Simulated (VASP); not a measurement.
# K2Li2CrO6 in VASP: density of states with LDA

Aim: the density of states of K2Li2CrO6 with LDA.

Program: VASP 6.6.1. These are calculated values, not measurements. Logs are shortened: lines on timing, memory, paths and dates and some standing lists are left out, and cuts for length are marked.

## 1. The cell of the first run

The typed cell holds 11 atoms: a = 5.292 Å, b = 5.292 Å, c = 6.615 Å, α = 113.58°, β = 90.00°, γ = 120.00°.

## 2. Density of states, LDA

Input file POSCAR:

```
K2Li2CrO6
1.0
    5.2921467200      0.0000000000      0.0000000000
   -2.6460733600      4.5831336500      0.0000000000
    0.0000000000     -3.0554194300      5.8668288000
K Cr Li O
2 1 2 6
Direct
    0.8039600000      0.6078200000      0.4117800000
    0.1960400000      0.3921800000      0.5882200000
    0.0000000000      0.0000000000      0.0000000000
    0.6240000000      0.2479000000      0.8719000000
    0.3760000000      0.7521000000      0.1281000000
    0.7419600000      0.0182200000      0.7601800000
    0.7419600000      0.4839200000      0.7601800000
    0.2762600000      0.0182200000      0.7601800000
    0.2580400000      0.9817800000      0.2398200000
    0.7237400000      0.9817800000      0.2398200000
    0.2580400000      0.5160800000      0.2398200000
```

Input file INCAR.step1:

```
SYSTEM = K2Li2CrO6
PREC = Accurate
ENCUT = 520
EDIFF = 1E-7
ISMEAR = 1
SIGMA = 0.0105
LREAL = .False.
LASPH = .True.
NELM = 100
ALGO = Normal
ISIF = 2
LWAVE = .False.
LCHARG = .True.
LMAXMIX = 4
GGA = CA
NBANDS = 47
```

Input file KPOINTS.step1:

```
Automatic mesh
0
Gamma
  6 6 6
  0 0 0
```

Input file INCAR.step2:

```
SYSTEM = K2Li2CrO6
PREC = Accurate
ENCUT = 520
EDIFF = 1E-7
ISMEAR = -5
SIGMA = 0.0105
LREAL = .False.
LASPH = .True.
NELM = 100
ALGO = Normal
ISIF = 2
LWAVE = .False.
LCHARG = .False.
LMAXMIX = 4
GGA = CA
LORBIT = 11
NEDOS = 1001
ICHARG = 11
```

Input file KPOINTS.step2:

```
Automatic mesh
0
Gamma
  9 9 9
  0 0 0
```

Potentials or basis: VASP PAW LDA potentials, release 64 (K_sv, Cr_pv, Li_sv, O).

Launch:

```
$ cat potpaw_LDA.64/K_sv/POTCAR potpaw_LDA.64/Cr_pv/POTCAR potpaw_LDA.64/Li_sv/POTCAR potpaw_LDA.64/O/POTCAR > POTCAR
$ cp INCAR.step1 INCAR
$ cp KPOINTS.step1 KPOINTS
$ mpirun -np 1 vasp_std > vasp.out
$ cp INCAR.step2 INCAR
$ cp KPOINTS.step2 KPOINTS
$ mpirun -np 1 vasp_std > vasp.out
```

OUTCAR:

```text
SYSTEM = K2Li2CrO6
   PREC = Accurate
   ENCUT = 520
   EDIFF = 1E-7
   ISMEAR = -5
   LREAL = .False.
   LASPH = .True.
   NELM = 100
   ISIF = 2
   GGA = CA
   LORBIT = 11
   ICHARG = 11

 ion  position               nearest neighbor table
   1  0.804  0.608  0.412-   7 2.62   8 2.62   6 2.62  11 2.83  10 2.83   9 2.83   9 2.83  10 2.83
                            11 2.83   4 3.17   2 3.23   2 3.23   2 3.23   3 3.45
   2  0.196  0.392  0.588-  11 2.62  10 2.62   9 2.62   7 2.83   8 2.83   6 2.83   6 2.83   8 2.83
                             7 2.83   5 3.17   1 3.23   1 3.23   1 3.23   3 3.45
   3  0.000  0.000  0.000-   6 2.16   8 2.16   9 2.16  10 2.16  11 2.16   7 2.16   1 3.45   2 3.45

   4  0.624  0.248  0.872-   6 1.57   7 1.57   8 1.57   1 3.17
   5  0.376  0.752  0.128-   9 1.57  11 1.57  10 1.57   2 3.17
   6  0.742  0.018  0.760-   4 1.57   3 2.16   1 2.62   2 2.83   2 2.83
   7  0.742  0.484  0.760-   4 1.57   3 2.16   1 2.62   2 2.83   2 2.83
   8  0.276  0.018  0.760-   4 1.57   3 2.16   1 2.62   2 2.83   2 2.83
   9  0.258  0.982  0.240-   5 1.57   3 2.16   2 2.62   1 2.83   1 2.83
  10  0.724  0.982  0.240-   5 1.57   3 2.16   2 2.62   1 2.83   1 2.83
  11  0.258  0.516  0.240-   5 1.57   3 2.16   2 2.62   1 2.83   1 2.83

  LATTYP: Found a trigonal (rhomboedric) cell.
 ALAT       =     6.6147764937
 COS(alpha) =     0.6799607127

  Lattice vectors:

 A1 = (   0.0000000000,  -3.0554194300,   5.8668288000)
 A2 = (   2.6460733600,   1.5277142200,   5.8668288000)
 A3 = (  -2.6460733600,   1.5277142200,   5.8668288000)

Analysis of symmetry for initial positions (statically):
=====================================================================
 Subroutine PRICEL returns:
 Original cell was already a primitive cell.

 Routine SETGRP: Setting up the symmetry group for a
 trigonal (rhombohedral) supercell.

 Subroutine GETGRP returns: Found  4 space group operations
 (whereof  4 operations were pure point group operations)
 out of a pool of 12 trial point group operations.

The static configuration has the point symmetry C_2h.

Analysis of symmetry for dynamics (positions and initial velocities):
=====================================================================
 Subroutine PRICEL returns:
 Original cell was already a primitive cell.

 Routine SETGRP: Setting up the symmetry group for a
 trigonal (rhombohedral) supercell.

 Subroutine GETGRP returns: Found  4 space group operations
 (whereof  4 operations were pure point group operations)
 out of a pool of 12 trial point group operations.

The dynamic configuration has the point symmetry C_2h.

 Subroutine INISYM returns: Found  4 space group operations
 (whereof  4 operations are pure point group operations),
 and found     1 'primitive' translations

----------------------------------------------------------------------------------------

                                     Primitive cell

  volume of cell :     142.2977

  direct lattice vectors                    reciprocal lattice vectors
     5.292146720  0.000000000  0.000000000     0.188959236  0.109095662  0.056816556
    -2.646073360  4.583133650  0.000000000     0.000000000  0.218191324  0.113633112
     0.000000000 -3.055419430  5.866828800     0.000000000  0.000000000  0.170449835

  length of vectors
     5.292146720  5.292146850  6.614776494     0.225467464  0.246008004  0.170449835

  position of ions in fractional coordinates (direct lattice)
     0.803960000  0.607820000  0.411780000
     0.196040000  0.392180000  0.588220000
     0.000000000  0.000000000  0.000000000
     0.624000000  0.247900000  0.871900000
     0.376000000  0.752100000  0.128100000
     0.741960000  0.018220000  0.760180000
     0.741960000  0.483920000  0.760180000
     0.276260000  0.018220000  0.760180000
     0.258040000  0.981780000  0.239820000
     0.723740000  0.981780000  0.239820000
     0.258040000  0.516080000  0.239820000

  ion indices of the primitive-cell ions
   primitive index   ion index
                 1           1
                 2           2
                 3           3
                 4           4
                 5           5
                 6           6
                 7           7
                 8           8
                 9           9
                10          10
                11          11

----------------------------------------------------------------------------------------

 KPOINTS: Automatic mesh

Automatic generation of k-mesh.
 Grid dimensions read from file:
 generate k-points for:    9    9    9

 Generating k-lattice:

  Cartesian coordinates                     Fractional coordinates (reciprocal lattice)
     0.020995471  0.012121740  0.006312951     0.111111111  0.000000000 -0.000000000
     0.000000000  0.024243480  0.012625901     0.000000000  0.111111111 -0.000000000
     0.000000000  0.000000000  0.018938871     0.000000000  0.000000000  0.111111111

  Length of vectors
     0.025051940  0.027334223  0.018938871

  Shift w.r.t. Gamma in fractional coordinates (k-lattice)
     0.000000000  0.000000000  0.000000000

 TETIRR: Found   2175 inequivalent tetrahedra from     4374

 Subroutine IBZKPT returns following result:
 ===========================================

 Found    205 irreducible k-points:

 Following reciprocal coordinates:
            Coordinates               Weight
  0.000000  0.000000  0.000000      1.000000
  0.111111 -0.000000  0.000000      4.000000
 -0.111111  0.111111  0.000000      2.000000
  0.222222 -0.000000  0.000000      4.000000
 -0.222222  0.222222  0.000000      2.000000
  0.333333 -0.000000  0.000000      4.000000
[... 16 lines left out ...]
  0.444444  0.111111 -0.111111      4.000000
 -0.444444  0.111111 -0.000000      4.000000
 [... further k-points ...]
   k-points           NKPTS =    205   k-points in BZ     NKDIM =    205   number of bands    NBANDS=     43
   number of dos      NEDOS =   1001   number of ions     NIONS =     11
   total plane-waves  NPLWV =  80000
   dimension x,y,z NGX =    40 NGY =   40 NGZ =   50
   dimension x,y,z NGXF=    80 NGYF=   80 NGZF=  100
   ions per type =               2   1   2   6
   NGX,Y,Z   is equivalent  to a cutoff of  12.57, 12.57, 12.57 a.u.
   NGXF,Y,Z  is equivalent  to a cutoff of  25.13, 25.13, 25.13 a.u.
 SYSTEM =  K2Li2CrO6
   PREC   = accura    normal or accurate (medium, high low for compatibility)
   ISTART =      0    job   : 0-new  1-cont  2-samecut
   ICHARG =     11    charge: 1-file 2-atom 10-const
   ISPIN  =      1    spin polarized calculation?
   LNONCOLLINEAR =      F non collinear calculations
   LSORBIT =      F    spin-orbit coupling
   LASPH  =      T    aspherical Exc in radial PAW
   ENCUT  =  520.0 eV  38.22 Ry    6.18 a.u.   9.84  9.84 12.30*2*pi/ulx,y,z
   NELM   =    100;   NELMIN=  2; NELMDL=  0     # of ELM steps
   EDIFF  = 0.1E-06   stopping-criterion for ELM
   LREAL  =      F    real-space projection
   EDIFFG = 0.1E-05   stopping-criterion for IOM
   NSW    =      0    number of steps for IOM
   IBRION =     -1    ionic relax: 0-MD 1-quasi-New 2-CG
   NFREE  =      0    steps in history (QN), initial steepest desc. (CG)
   ISIF   =      2    stress and relaxation
   ISYM   =      2    0-nonsym 1-usesym 2-fastsym
   POTIM  = 0.5000    time-step for ionic-motion
   TEBEG  =    0.0;   TEEND  =   0.0 temperature during run
   PSTRESS=    0.0 pullay stress
   NELECT =      72.0000    total number of electrons
   NUPDOWN=      -1.0000    fix difference up-down
   EMIN   =  10.00;   EMAX   =-10.00  energy-range for DOS
   EFERMI =   0.00;   METHOD = LEGACY
   ISMEAR =    -5;   SIGMA  =   0.01  broadening in eV -4-tet -1-fermi 0-gaus
   EFERMI_NEDOS =   21; number of points for ismear=-14 and -15
   IALGO  =     38    algorithm
   IMIX   =      4    mixing-type and parameters
     AMIX     =   0.40;   BMIX     =  1.00
     AMIX_MAG =   1.60;   BMIX_MAG =  1.00
  volume/ion in A,a.u.               =      12.94        87.30
  Fermi-wavevector in a.u.,A,eV,Ry     =   1.304527  2.465198 23.154267  1.701791
  Thomas-Fermi vector in A             =   2.435457
   LORBIT       =     11    0 simple, 1 ext, 2 COOP (PROOUT), +10 PAW based schemes
   GGA     = CA    functional components
   LHFCALC =     F    Hartree Fock is set to
   AEXX    =    0.0000 exact exchange contribution
   IVDW    =     0    specifies the selected vdW correction
   LEPSILON=     F    determine dielectric tensor
   LRPA    =     F    only Hartree local field effects (RPA)
 non-spin polarized calculation
 Fermi weights with tetrahedron method with Bloechl corrections
  energy-cutoff  :      520.00
  volume of cell :      142.30
 maximum number of plane-waves:      3857

 number of electron      72.0000007 magnetization

 Free energy of the ion-electron system (eV)
  ---------------------------------------------------
  ext. energy  EPLUGINS =         0.00000000
  ---------------------------------------------------
  free energy    TOTEN  =       -58.58206105 eV

  energy without entropy =      -58.58206105  energy(sigma->0) =      -58.58206105

 E-fermi :  -0.1314     XC(G=0): -10.2049

 val. band max:       -0.1124472996   @ k =  -0.3333   0.0000   0.1111
 cond. band min:      -0.1433228969   @ k =  -0.3333   0.1111  -0.4444
 fundamental gap:     -0.0308755973
 Fermi energy:        -0.1313543024

 k-point     1 :       0.0000    0.0000    0.0000
  band No.  band energies     occupation
      1     -43.7935      2.00000
      2     -43.7198      2.00000
      3     -43.7197      2.00000
      4     -40.7029      2.00000
      5     -40.6985      2.00000
      6     -26.9392      2.00000
[... 35 lines left out ...]
     42       2.4343      0.00000
     43       3.8660      0.00000

 k-point     2 :       0.1111   -0.0000    0.0000
  band No.  band energies     occupation
      1     -43.7935      2.00000
      2     -43.7198      2.00000
      3     -43.7197      2.00000
      4     -40.7028      2.00000
      5     -40.6987      2.00000
      6     -26.9337      2.00000
[... 35 lines left out ...]
     42       2.4216      0.00000
     43       3.8693      0.00000

 k-point     3 :      -0.1111    0.1111    0.0000
  band No.  band energies     occupation
      1     -43.7935      2.00000
      2     -43.7198      2.00000
      3     -43.7197      2.00000
      4     -40.7028      2.00000
      5     -40.6987      2.00000
      6     -26.9337      2.00000
[... 919 lines left out ...]
      6     -26.8663      2.00000
[... 35 lines left out ...]
     42       2.2959      0.00000
     43       3.8677      0.00000

 k-point    24 :      -0.4444    0.1111   -0.0000
  band No.  band energies     occupation
      1     -43.7935      2.00000
      2     -43.7199      2.00000
      3     -43.7198      2.00000
      4     -40.7015      2.00000
      5     -40.6998      2.00000
      6     -26.8801      2.00000
[... 35 lines left out ...]
     42       2.3185      0.00000
     43       3.8683      0.00000

 [... further k-points ...]
[... 5 lines left out ...]
  --------------------------------------------------------------------------------------
  -------------------------------------------------------------------------------------
  Total       -3.0254835     -3.0389649    -16.6722876     -0.0116751      0.0045187     -0.0078416
  in kB      -34.0649340    -34.2167262   -187.7188835     -0.1314540      0.0508781     -0.0882916
  external PRESSURE =     -85.3335146 kB  Pullay stress =       0.0000000 kB

 VOLUME and BASIS-vectors are now :
 -----------------------------------------------------------------------------
  energy-cutoff  :      520.00
  volume of cell :      142.30
      direct lattice vectors                 reciprocal lattice vectors
     5.292146720  0.000000000  0.000000000     0.188959236  0.109095662  0.056816556
    -2.646073360  4.583133650  0.000000000     0.000000000  0.218191324  0.113633112
     0.000000000 -3.055419430  5.866828800     0.000000000  0.000000000  0.170449835

 POSITION                                       TOTAL-FORCE (eV/Angst)
 -----------------------------------------------------------------------------------
      2.64634      1.52756      2.41584        -0.001031      0.000595     -0.247243
     -0.00026      0.00015      3.45099         0.001031     -0.000595      0.247243
      0.00000      0.00000      0.00000         0.000000     -0.000000      0.000000
      2.64634     -1.52786      5.11529        -0.005161      0.002981      3.092440
     -0.00026      3.05558      0.75154         0.005161     -0.002981     -3.092440
      3.87835     -2.23916      4.45985         4.317041     -2.492444      1.571028
      2.64607     -0.10480      4.45985        -0.000486      4.977729      1.574321
      1.41380     -2.23916      4.45985        -4.311081     -2.488442      1.574321
     -1.23228      3.76688      1.40698        -4.317041      2.492444     -1.571028
      1.23228      3.76688      1.40698         4.311081      2.488442     -1.574321
      0.00000      1.63251      1.40698         0.000486     -4.977729     -1.574321
 -----------------------------------------------------------------------------------
    total drift:                               -0.000000      0.000000     -0.000000

  FREE ENERGIE OF THE ION-ELECTRON SYSTEM (eV)
  ---------------------------------------------------
  free  energy   TOTEN  =       -58.5820610514 eV

  energy  without entropy=      -58.5820610514  energy(sigma->0) =      -58.58206105

 total charge

# of ion       s       p       d       tot
------------------------------------------
    1        1.959   5.570   0.047   7.576
    2        1.959   5.570   0.047   7.576
    3        0.290   6.249   3.694  10.232
    4        2.092   0.237   0.000   2.328
    5        2.092   0.237   0.000   2.328
    6        1.585   3.242   0.000   4.826
    7        1.585   3.241   0.000   4.826
    8        1.585   3.241   0.000   4.826
    9        1.585   3.242   0.000   4.826
   10        1.585   3.241   0.000   4.826
   11        1.585   3.241   0.000   4.826
--------------------------------------------------
tot         17.901  37.311   3.787  58.999
```

Wall time 26 min (1 thread of Intel Xeon Platinum 8259CL at 2.50GHz (Skylake/Cascade Lake), shared host); peak memory 0.99 GiB.

Results:

```
Valence electrons inside the program's atomic spheres : K 7.58; Cr 10.23; Li 2.33; O 4.83
```

Caveat: the cutoff is under 1.25 times the usual one of these potentials, so pressure, stress and relaxed cells hold a basis-set (Pulay) error; the run has no spin polarisation; semilocal functionals often make such compounds metallic where correlation or magnetic order opens a gap, which also shifts bond lengths; tetrahedron occupations give inexact forces and stress in metals. Spin polarisation is off, so any magnetic state and its effect on volume and gap are missing.
